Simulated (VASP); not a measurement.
# Ni (C2/c) in VASP: single point with BLYP

Aim: the single point of Ni with BLYP.

Everything below comes from runs of VASP 6.6.1. Logs are shortened: lines on timing, memory, paths and dates and some standing lists are left out, and cuts for length are marked.

## (1) The cell of the first run

The typed cell holds 2 atoms: a = 4.080 Å, b = 4.080 Å, c = 2.499 Å, α = 90.01°, β = 90.01°, γ = 144.54°.

## (2) Single point, BLYP, collinear spin, ferromagnetic start

INCAR reads:

```
AGGAC = 1.0 ; AGGAX = 1.0
ALDAC = 0.0 ; ALDAX = 1.0
ALGO = Normal ; EDIFF = 1E-7
ENCUT = 520 ; GGA = B5
ISIF = 2 ; ISMEAR = -1
ISPIN = 2 ; ISYM = 0
KPAR = 4 ; LASPH = T
LCHARG = F ; LMAXMIX = 4
LORBIT = 11 ; LREAL = F
LWAVE = F ; MAGMOM = 0.8 0.8
NBANDS = 21 ; NELM = 150
PREC = Accurate ; SIGMA = 0.05
```

KPOINTS reads:

```
k-points
0
Gamma
  15 15 10
```

POSCAR reads:

```
Ni
1.0
   -2.5617280938      2.9346331469      1.2143369667
    2.9346331469     -2.5617280938      1.2143369667
    1.7268926931      1.7268926931     -0.5313606791
Ni
2
Direct
    0.0099956305      0.9900043695      1.0000000000
    0.7400043695      0.2599956305      0.5000000000
```

Potentials or basis: VASP PAW PBE potentials, release 64 (Ni).

Run with:

```
cat potpaw_PBE.64/Ni/POTCAR > POTCAR
mpirun -np 4 vasp_std > vasp.out
```

OUTCAR:

```text
EDIFF = 1E-7
   ENCUT = 520
   GGA = B5
   ISIF = 2
   ISMEAR = -1
   ISPIN = 2
   ISYM = 0
   LASPH = T
   LORBIT = 11
   LREAL = F
   NELM = 150
   PREC = Accurate

 ion  position               nearest neighbor table
   1  0.010  0.990  0.000-   2 2.44   2 2.44   2 2.51   2 2.51   2 2.51   2 2.51
   2  0.740  0.260  0.500-   1 2.44   1 2.44   1 2.51   1 2.51   1 2.51   1 2.51

IMPORTANT INFORMATION: All symmetrisations will be switched off!
NOSYMM: (Re-)initialisation of all symmetry stuff for point group C_1.

----------------------------------------------------------------------------------------

                                     Primitive cell

  volume of cell :      24.1412

  direct lattice vectors                    reciprocal lattice vectors
    -2.561728094  2.934633147  1.214336967    -0.030480237  0.151458314  0.393172031
     2.934633147 -2.561728094  1.214336967     0.151458314 -0.030480237  0.393172031
     1.726892693  1.726892693 -0.531360679     0.276475391  0.276475391 -0.084901533

  length of vectors
     4.080335379  4.080335379  2.499332094     0.422436873  0.422436873  0.400106928

  position of ions in fractional coordinates (direct lattice)
     0.009995631  0.990004369  0.000000000
     0.740004369  0.259995631  0.500000000

  ion indices of the primitive-cell ions
   primitive index   ion index
                 1           1
                 2           2

----------------------------------------------------------------------------------------

 KPOINTS: k-points

Automatic generation of k-mesh.
 Grid dimensions read from file:
 generate k-points for:   15   15   10

 Generating k-lattice:

  Cartesian coordinates                     Fractional coordinates (reciprocal lattice)
    -0.002032016  0.010097221  0.026211469     0.066666667 -0.000000000  0.000000000
     0.010097221 -0.002032016  0.026211469    -0.000000000  0.066666667  0.000000000
     0.027647539  0.027647539 -0.008490153     0.000000000  0.000000000  0.100000000

  Length of vectors
     0.028162458  0.028162458  0.040010693

  Shift w.r.t. Gamma in fractional coordinates (k-lattice)
     0.000000000  0.000000000  0.000000000

 Subroutine IBZKPT returns following result:
 ===========================================

 Found   1126 irreducible k-points:

 Following reciprocal coordinates:
            Coordinates               Weight
  0.000000  0.000000  0.000000      1.000000
  0.066667 -0.000000  0.000000      2.000000
  0.000000 -0.066667  0.000000      2.000000
  0.133333 -0.000000  0.000000      2.000000
  0.000000 -0.133333  0.000000      2.000000
  0.200000 -0.000000  0.000000      2.000000
[... 16 lines left out ...]
  0.333333  0.066667  0.000000      2.000000
 -0.066667 -0.333333 -0.000000      2.000000
 [... further k-points ...]
   k-points           NKPTS =   1126   k-points in BZ     NKDIM =   1126   number of bands    NBANDS=     21
   number of dos      NEDOS =    301   number of ions     NIONS =      2
   total plane-waves  NPLWV =  18000
   dimension x,y,z NGX =    30 NGY =   30 NGZ =   20
   dimension x,y,z NGXF=    60 NGYF=   60 NGZF=   40
   ions per type =               2
   NGX,Y,Z   is equivalent  to a cutoff of  12.22, 12.22, 13.30 a.u.
   NGXF,Y,Z  is equivalent  to a cutoff of  24.45, 24.45, 26.61 a.u.
 SYSTEM =  unknown system
   PREC   = accura    normal or accurate (medium, high low for compatibility)
   ISTART =      0    job   : 0-new  1-cont  2-samecut
   ICHARG =      2    charge: 1-file 2-atom 10-const
   ISPIN  =      2    spin polarized calculation?
   LNONCOLLINEAR =      F non collinear calculations
   LSORBIT =      F    spin-orbit coupling
   LASPH  =      T    aspherical Exc in radial PAW
   ENCUT  =  520.0 eV  38.22 Ry    6.18 a.u.   7.59  7.59  4.65*2*pi/ulx,y,z
   NELM   =    150;   NELMIN=  2; NELMDL= -5     # of ELM steps
   EDIFF  = 0.1E-06   stopping-criterion for ELM
   LREAL  =      F    real-space projection
   EDIFFG = 0.1E-05   stopping-criterion for IOM
   NSW    =      0    number of steps for IOM
   IBRION =     -1    ionic relax: 0-MD 1-quasi-New 2-CG
   NFREE  =      0    steps in history (QN), initial steepest desc. (CG)
   ISIF   =      2    stress and relaxation
   ISYM   =      0    0-nonsym 1-usesym 2-fastsym
   POTIM  = 0.5000    time-step for ionic-motion
   TEBEG  =    0.0;   TEEND  =   0.0 temperature during run
   PSTRESS=    0.0 pullay stress
   NELECT =      20.0000    total number of electrons
   NUPDOWN=      -1.0000    fix difference up-down
   EMIN   =  10.00;   EMAX   =-10.00  energy-range for DOS
   EFERMI =   0.00;   METHOD = LEGACY
   ISMEAR =    -1;   SIGMA  =   0.05  broadening in eV -4-tet -1-fermi 0-gaus
   EFERMI_NEDOS =   21; number of points for ismear=-14 and -15
   IALGO  =     38    algorithm
   IMIX   =      4    mixing-type and parameters
     AMIX     =   0.40;   BMIX     =  1.00
     AMIX_MAG =   1.60;   BMIX_MAG =  1.00
  volume/ion in A,a.u.               =      12.07        81.46
  Fermi-wavevector in a.u.,A,eV,Ry     =   1.537560  2.905568 32.165421  2.364092
  Thomas-Fermi vector in A             =   2.644052
   LORBIT       =     11    0 simple, 1 ext, 2 COOP (PROOUT), +10 PAW based schemes
   GGA     = B5    functional components
   LHFCALC =     F    Hartree Fock is set to
   AEXX    =    0.0000 exact exchange contribution
   IVDW    =     0    specifies the selected vdW correction
   LEPSILON=     F    determine dielectric tensor
   LRPA    =     F    only Hartree local field effects (RPA)
 spin polarized calculation
  energy-cutoff  :      520.00
  volume of cell :       24.14
 maximum number of plane-waves:       668
   NGX = 15   NGY = 15   NGZ =  9

 number of electron      19.9999993 magnetization       1.2825374

 Free energy of the ion-electron system (eV)
  ---------------------------------------------------
  ext. energy  EPLUGINS =         0.00000000
  ---------------------------------------------------
  free energy    TOTEN  =        -8.93298043 eV

  energy without entropy =       -8.90351335  energy(sigma->0) =       -8.91824689

 E-fermi :   8.4316     XC(G=0): -12.0142

 val. band max:        8.4310856572   @ k =   0.0000   0.0667  -0.2000
 cond. band min:       8.4324417446   @ k =  -0.1333  -0.4000   0.5000
 fundamental gap:      0.0013560874
 Fermi energy:         8.4315733034

 spin component 1

 k-point     1 :       0.0000    0.0000    0.0000
  band No.  band energies     occupation
      1       0.2638      1.00000
      2       4.2265      1.00000
      3       5.0112      1.00000
      4       5.5971      1.00000
      5       6.1381      1.00000
      6       6.6850      1.00000
[... 13 lines left out ...]
     20      33.0381      0.00000
     21      34.5417      0.00000

 k-point     2 :       0.0667   -0.0000    0.0000
  band No.  band energies     occupation
      1       0.3892      1.00000
      2       4.2716      1.00000
      3       5.0617      1.00000
      4       5.6418      1.00000
      5       6.1539      1.00000
      6       6.6730      1.00000
[... 13 lines left out ...]
     20      33.5916      0.00000
     21      34.5579      0.00000

 k-point     3 :       0.0000   -0.0667    0.0000
  band No.  band energies     occupation
      1       0.3892      1.00000
      2       4.2716      1.00000
      3       5.0617      1.00000
      4       5.6418      1.00000
      5       6.1539      1.00000
      6       6.6730      1.00000
[... 13 lines left out ...]
     20      33.5916      0.00000
     21      34.5579      0.00000

 k-point     4 :       0.1333   -0.0000    0.0000
  band No.  band energies     occupation
      1       0.7588      1.00000
      2       4.3934      1.00000
      3       5.2016      1.00000
      4       5.7663      1.00000
      5       6.1984      1.00000
      6       6.5332      1.00000
[... 13 lines left out ...]
     20      35.2784      0.00000
     21      35.9477      0.00000

 k-point     5 :       0.0000   -0.1333    0.0000
  band No.  band energies     occupation
      1       0.7588      1.00000
      2       4.3934      1.00000
      3       5.2016      1.00000
      4       5.7663      1.00000
      5       6.1984      1.00000
      6       6.5332      1.00000
[... 13 lines left out ...]
     20      35.2784      0.00000
     21      35.9477      0.00000
[... 382 lines left out ...]
     20      36.6088      0.00000
     21      36.9383      0.00000

 k-point    22 :      -0.0667   -0.2667   -0.0000
  band No.  band energies     occupation
      1       2.8289      1.00000
      2       4.8109      1.00000
      3       5.3583      1.00000
      4       5.7322      1.00000
      5       6.3433      1.00000
      6       6.4552      1.00000
[... 13 lines left out ...]
     20      36.6088      0.00000
     21      36.9383      0.00000

 k-point    23 :       0.3333    0.0667    0.0000
  band No.  band energies     occupation
      1       3.5818      1.00000
      2       4.7492      1.00000
      3       5.3470      1.00000
      4       5.8751      1.00000
      5       6.3812      1.00000
      6       6.3994      1.00000
[... 13 lines left out ...]
     20      35.9909      0.00000
     21      36.0504      0.00000

 k-point    24 :      -0.0667   -0.3333   -0.0000
  band No.  band energies     occupation
      1       3.5818      1.00000
      2       4.7492      1.00000
      3       5.3470      1.00000
      4       5.8751      1.00000
      5       6.3812      1.00000
      6       6.3994      1.00000
[... 13 lines left out ...]
     20      35.9909      0.00000
     21      36.0504      0.00000

 [... further k-points ...]

 spin component 2

 k-point     1 :       0.0000    0.0000    0.0000
  band No.  band energies     occupation
      1       0.2625      1.00000
      2       4.6499      1.00000
      3       5.6328      1.00000
      4       6.2670      1.00000
      5       6.8479      1.00000
      6       7.3164      1.00000
[... 13 lines left out ...]
     20      33.0311      0.00000
     21      34.6181      0.00000

 k-point     2 :       0.0667   -0.0000    0.0000
  band No.  band energies     occupation
      1       0.3882      1.00000
      2       4.7003      1.00000
      3       5.6803      1.00000
      4       6.3131      1.00000
      5       6.8642      1.00000
      6       7.2955      1.00000
[... 13 lines left out ...]
     20      33.6495      0.00000
     21      34.6386      0.00000

 k-point     3 :       0.0000   -0.0667    0.0000
  band No.  band energies     occupation
      1       0.3882      1.00000
      2       4.7003      1.00000
      3       5.6803      1.00000
      4       6.3131      1.00000
      5       6.8642      1.00000
      6       7.2955      1.00000
[... 13 lines left out ...]
     20      33.6495      0.00000
     21      34.6386      0.00000

 k-point     4 :       0.1333   -0.0000    0.0000
  band No.  band energies     occupation
      1       0.7595      1.00000
      2       4.8379      1.00000
      3       5.8098      1.00000
      4       6.4399      1.00000
      5       6.9094      1.00000
      6       7.1151      1.00000
[... 13 lines left out ...]
     20      35.3307      0.00000
     21      35.9841      0.00000

 k-point     5 :       0.0000   -0.1333    0.0000
  band No.  band energies     occupation
      1       0.7595      1.00000
      2       4.8379      1.00000
      3       5.8098      1.00000
      4       6.4399      1.00000
      5       6.9094      1.00000
      6       7.1151      1.00000
[... 13 lines left out ...]
     20      35.3307      0.00000
     21      35.9841      0.00000
[... 382 lines left out ...]
     20      36.6996      0.00000
     21      36.9663      0.00000

 k-point    22 :      -0.0667   -0.2667   -0.0000
  band No.  band energies     occupation
      1       2.8911      1.00000
      2       5.3344      1.00000
      3       5.8967      1.00000
      4       6.2516      1.00000
      5       7.0327      1.00000
      6       7.1186      1.00000
[... 13 lines left out ...]
     20      36.6996      0.00000
     21      36.9663      0.00000

 k-point    23 :       0.3333    0.0667    0.0000
  band No.  band energies     occupation
      1       3.7441      1.00000
      2       5.2612      1.00000
      3       5.8733      1.00000
      4       6.3426      1.00000
      5       7.0405      1.00000
      6       7.0513      1.00000
[... 13 lines left out ...]
     20      36.0221      0.00000
     21      36.1548      0.00000

 k-point    24 :      -0.0667   -0.3333   -0.0000
  band No.  band energies     occupation
      1       3.7441      1.00000
      2       5.2612      1.00000
      3       5.8733      1.00000
      4       6.3426      1.00000
      5       7.0405      1.00000
      6       7.0513      1.00000
[... 13 lines left out ...]
     20      36.0221      0.00000
     21      36.1548      0.00000

 [... further k-points ...]
[... 5 lines left out ...]
  --------------------------------------------------------------------------------------
  -------------------------------------------------------------------------------------
  Total        0.0248292      0.0248295     -0.0046237     -0.0054604     -0.0035416     -0.0035427
  in kB        1.6478414      1.6478610     -0.3068644     -0.3623934     -0.2350471     -0.2351174
  external PRESSURE =       0.9962793 kB  Pullay stress =       0.0000000 kB

 VOLUME and BASIS-vectors are now :
 -----------------------------------------------------------------------------
  energy-cutoff  :      520.00
  volume of cell :       24.14
      direct lattice vectors                 reciprocal lattice vectors
    -2.561728094  2.934633147  1.214336967    -0.030480237  0.151458314  0.393172031
     2.934633147 -2.561728094  1.214336967     0.151458314 -0.030480237  0.393172031
     1.726892693  1.726892693 -0.531360679     0.276475391  0.276475391 -0.084901533

 POSITION                                       TOTAL-FORCE (eV/Angst)
 -----------------------------------------------------------------------------------
      2.87969     -2.50679      1.21434         0.002466     -0.002466      0.000000
     -0.26925      2.36905      0.94866        -0.002466      0.002466     -0.000000
 -----------------------------------------------------------------------------------
    total drift:                               -0.000008      0.000008      0.000000

  FREE ENERGIE OF THE ION-ELECTRON SYSTEM (eV)
  ---------------------------------------------------
  free  energy   TOTEN  =        -8.9329804342 eV

  energy  without entropy=       -8.9035133538  energy(sigma->0) =       -8.91824689

 total charge

# of ion       s       p       d       tot
------------------------------------------
    1        0.486   0.415   8.355   9.256
    2        0.486   0.415   8.355   9.256
--------------------------------------------------
tot          0.973   0.829  16.710  18.512

 magnetization (x)

# of ion       s       p       d       tot
------------------------------------------
    1       -0.006  -0.020   0.679   0.653
    2       -0.006  -0.020   0.679   0.653
--------------------------------------------------
tot         -0.013  -0.039   1.358   1.306
```

It took 10 min on 4 MPI ranks of Oxide Virtual Turin-like, shared host; peak memory 0.78 GiB.

What came out:

```yaml
Free_energy: -8.9330 eV
Pressure: 0.1 GPa
Largest_force: 0.003 eV/Å
Net_moment: 1.28 μB per cell
Site_moments: Ni +0.65 μB
Valence_electrons_inside_the_program's_atomic_spheres: Ni 9.26
```

Forces in eV/Å, atoms in the order of the input:
```
Ni   0.002 -0.002  0.000
Ni  -0.002  0.002  0.000
```

Caveat: the PAW data sets were made with another functional, which shifts forces and pressure a little.
